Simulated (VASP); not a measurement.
Set up this calculation in VASP 6.6.1, as the native input.

| Quantity | Value |
| --- | --- |
| Task | single point |
| Functional | r2SCAN |
| Dispersion | rVV10 |
| Potentials or basis | VASP PAW PBE potentials, release 64 (Hf_pv, O) |
| Cutoff | 660 eV |
| k mesh | 6 × 6 × 6 |
| Occupations | fermi-dirac, width 0.03 eV |
| Spin | no spin polarisation |
| Dipole correction | no |
| Further INCAR settings | ALGO = Normal; EDIFF = 1e-06; NBANDS = 31 |

HfO2:

```
Hf O
1.0
    -3.16524    3.16524    4.48048
     3.16524   -3.16524    4.48048
     3.16524    3.16524   -4.48048
Hf O
2 4
Direct
  0.00000 0.00000 0.00000
  0.75000 0.25000 0.50000
  0.37500 0.12494 0.24994
  0.87494 0.62500 0.74994
  0.87506 0.12500 0.25006
  0.87500 0.12506 0.75006
```

The input as run:

POSCAR

```
HfO2
1.0
   -3.1652436166      3.1652436166      4.4804827488
    3.1652436166     -3.1652436166      4.4804827488
    3.1652436166      3.1652436166     -4.4804827488
Hf O
2 4
Direct
    0.0000000000      0.0000000000      0.0000000000
    0.7500000000      0.2500000000      0.5000000000
    0.3750000000      0.1249370105      0.2499370105
    0.8749370105      0.6250000000      0.7499370105
    0.8750629895      0.1250000000      0.2500629895
    0.8750000000      0.1250629895      0.7500629895
```

INCAR.step1

```
SYSTEM = HfO2
PREC = Accurate
ENCUT = 660
ISMEAR = -1
SIGMA = 0.03
LREAL = .False.
LASPH = .True.
NELM = 120
NBANDS = 31
GGA = PE
ALGO = Normal
EDIFF = 1E-5
LWAVE = .True.
LCHARG = .False.
GGA_COMPAT = .False.
```

INCAR.step2

```
SYSTEM = HfO2
PREC = Accurate
ENCUT = 660
EDIFF = 1E-6
ISMEAR = -1
SIGMA = 0.03
LREAL = .False.
LASPH = .True.
NELM = 120
ALGO = Normal
ISIF = 2
LWAVE = .False.
LCHARG = .True.
METAGGA = R2SCAN
LMIXTAU = .True.
LUSE_VDW = .True.
IVDW_NL = 2
BPARAM = 11.95
CPARAM = 0.0093
LELF = .True.
LVHAR = .True.
NBANDS = 31
ISTART = 1
GGA_COMPAT = .False.
```

KPOINTS

```
regular mesh
0
Gamma
  6 6 6
  0 0 0
```

Potentials or basis: VASP PAW PBE potentials, release 64 (Hf_pv, O).

Launch:

```sh
$ cat potpaw_PBE.64/Hf_pv/POTCAR potpaw_PBE.64/O/POTCAR > POTCAR
$ cp INCAR.step1 INCAR
$ mpirun -np 1 vasp_std > vasp.out
$ cp INCAR.step2 INCAR
$ mpirun -np 1 vasp_std > vasp.out
```

Results of the run:

- Pressure: -0.8 GPa
- Band gap on the k mesh: 4.99 eV

Caveat: the PAW data sets were made with another functional, which shifts forces and pressure a little; spin-orbit coupling is left out, which moves the levels of the heavy elements.

It took 36 min on 1 thread of Oxide Virtual Turin-like Processor (shared host), peak memory 1.1 GiB.
